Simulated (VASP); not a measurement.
Here is a VASP 6.6.1 calculation.

POSCAR

```
Al
1.0
    0.0000000000      2.0248050000      2.0248050000
    2.0248050000      0.0000000000      2.0248050000
    2.0248050000      2.0248050000      0.0000000000
Al
1
Direct
    0.0000000000      0.0000000000      0.0000000000
```

Contents of INCAR.step1:

```
SYSTEM = Al
PREC     = Accurate       ! precision mode
ENCUT    = 400            ! plane-wave cutoff, eV
EDIFF    = 1E-5           ! SCF threshold, eV
ISMEAR   = 0              ! smearing method
SIGMA    = 0.1            ! smearing width, eV
LREAL    = .FALSE.        ! projectors in reciprocal space
LASPH    = .TRUE.         ! aspherical terms in the spheres
NELM     = 120            ! most SCF steps
ALGO     = Normal         ! electronic algorithm
ISIF     = 2              ! what is computed and relaxed
LWAVE    = .TRUE.         ! write WAVECAR
LCHARG   = .FALSE.        ! write CHGCAR
GGA      = PE             ! functional
NBANDS   = 8              ! bands
GGA_COMPAT= .FALSE.
```

Contents of INCAR.step2:

```
SYSTEM = Al
PREC     = Accurate       ! precision mode
ENCUT    = 400            ! plane-wave cutoff, eV
EDIFF    = 1E-6           ! SCF threshold, eV
ISMEAR   = 0              ! smearing method
SIGMA    = 0.1            ! smearing width, eV
LREAL    = .FALSE.        ! projectors in reciprocal space
LASPH    = .TRUE.         ! aspherical terms in the spheres
NELM     = 120            ! most SCF steps
ALGO     = Normal         ! electronic algorithm
ISIF     = 2              ! what is computed and relaxed
LWAVE    = .FALSE.        ! write WAVECAR
LCHARG   = .FALSE.        ! write CHGCAR
GGA      = PE             ! functional
LHFCALC  = .TRUE.         ! exact exchange
HFSCREEN = 0.2079         ! screening, 1/A
PRECFOCK = Normal       
ISTART   = 1            
NBANDS   = 8              ! bands
GGA_COMPAT= .FALSE.
```

File KPOINTS:

```
regular mesh
0
G
  10 10 10
  0 0 0
```

Potentials or basis: VASP PAW PBE potentials, release 64 (Al).

Command:

```console
$ cat potpaw_PBE.64/Al/POTCAR > POTCAR
$ cp INCAR.step1 INCAR
$ mpirun -np 1 vasp_std > vasp.out
$ cp INCAR.step2 INCAR
$ mpirun -np 1 vasp_std > vasp.out
```

Q: What does it give for the pressure?

A: -1.7 GPa.

Q: Predict the band gap on the k mesh.

A: Zero (an odd number of electrons rules out a gap without spin polarisation).

Caveat: the PAW data sets were made with another functional, which shifts forces and pressure a little.

Timing: the HSE06 single point behind this needed 12 min on one MPI rank of Intel Xeon Platinum 8259CL (Skylake/Cascade Lake). The host was shared with other jobs, which can slow a run.
